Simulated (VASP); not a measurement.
Input of a VASP 6.6.1 run:

Contents of INCAR:

```
PREC = Accurate
ENCUT = 520
EDIFF = 1E-7
ISMEAR = 0
SIGMA = 0.2
LREAL = False
LASPH = True
NELM = 100
ALGO = Normal
ISIF = 2
LWAVE = False
LCHARG = True
GGA = PS
LELF = True
LVHAR = True
NBANDS = 14
```

File KPOINTS:

```
Automatic mesh
0
Gamma
  16 16 16
```

Contents of POSCAR:

```
HfN
1.0
    0.0000000000      2.2508288425      2.2508288425
    2.2508288425      0.0000000000      2.2508288425
    2.2508288425      2.2508288425      0.0000000000
Hf N
1 1
Direct
    0.0000000000      0.0000000000      0.0000000000
    0.5000000000      0.5000000000      0.5000000000
```

Potentials or basis: VASP PAW PBE potentials, release 64 (Hf_pv, N).

Run with:

```sh
$ cat potpaw_PBE.64/Hf_pv/POTCAR potpaw_PBE.64/N/POTCAR > POTCAR
$ mpirun -np 1 vasp_std > vasp.out
```

Q: What does it give for the band gap on the k mesh?

A: Zero (an odd number of electrons rules out a gap without spin polarisation).

Q: Predict the pressure.

A: -2.2 GPa.

Caveat: the PAW data sets were made with another functional, which shifts forces and pressure a little; spin-orbit coupling is left out, which moves the levels of the heavy elements; an odd number of electrons without spin polarisation forces a metal; a magnetic or distorted state may lie lower.

The PBEsol single point behind this (2 atoms in its input) took 16 s on one MPI rank of Intel Xeon 6975P-C (Granite Rapids). The host was shared with other jobs, which can slow a run.
